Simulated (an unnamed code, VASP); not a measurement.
CaF2: VASP beside the unnamed code

```xyz
3
Lattice="0.0000 2.7310 2.7310 2.7310 0.0000 2.7310 2.7310 2.7310 0.0000" Properties=species:S:1:pos:R:3 pbc="T T T"
Ca    0.0000    0.0000    0.0000
F     1.3655    1.3655    1.3655
F     4.0965    4.0765    4.0965
```

Alike in both runs: task single point; functional PBEsol; k mesh 5 × 5 × 5; no spin polarisation.

|  | VASP | unnamed code |
| --- | --- | --- |
| version | VASP 6.6.1 | unnamed code |
| potentials or method | VASP PAW PBE potentials, release 64 (Ca_sv, F), cutoff 600 eV | plane waves, PAW |
| occupations | gaussian, width 0.01 eV | fixed |
| valence electrons in the cell | 24 | 24 |

```tsv
	VASP	unnamed code	unnamed code less VASP
rms of the force components (eV/Å)	0.036	0.035	-0.0009
```

VASP's potentials were made for PBE, not for PBEsol. Atom by atom the forces differ by 0.001 eV/Å (rms over components).
